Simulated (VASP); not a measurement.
Here is a VASP 6.6.1 calculation.

INCAR

```
SYSTEM = CO2
ALGO = Normal
EDIFF = 1E-6
ENCUT = 520
GGA = PE
ISIF = 2
ISMEAR = 0
ISYM = 0
IVDW = 12
LASPH = .TRUE.
LCHARG = .TRUE.
LELF = .TRUE.
LREAL = .FALSE.
LVHAR = .TRUE.
LWAVE = .FALSE.
NBANDS = 15
NELM = 80
PREC = Accurate
SIGMA = 0.005
```

The input KPOINTS:

```
k-points
0
G
  1 1 1
  0 0 0
```

Contents of POSCAR:

```
CO2
1.0
   15.0000000000      0.0000000000      0.0000000000
    0.0000000000     15.5000000000      0.0000000000
    0.0000000000      0.0000000000     16.0000000000
O C
2 1
Direct
    0.4302716312      0.5000708680      0.4671482824
    0.5697275118      0.4999266389      0.5328526278
    0.5000008570      0.5000024931      0.4999990899
```

Potentials or basis: VASP PAW PBE potentials, release 64 (O, C).

Launch:

```console
$ cat potpaw_PBE.64/O/POTCAR potpaw_PBE.64/C/POTCAR > POTCAR
$ mpirun -np 1 vasp_gam > vasp.out
```

(1) Estimate the dispersion energy per atom.

(2) Estimate the largest force.

(3) What does it give for the gap between the frontier levels?

## Answers

(1) -0.008 eV.

(2) 0.635 eV/Å.

(3) 8.08 eV.

The PBE+D3(BJ) single point behind this (3 atoms in its input) took 4.8 min (wall time) on one MPI rank of Intel Xeon Platinum 8259CL (Skylake/Cascade Lake). The host was shared, so the time is rough.
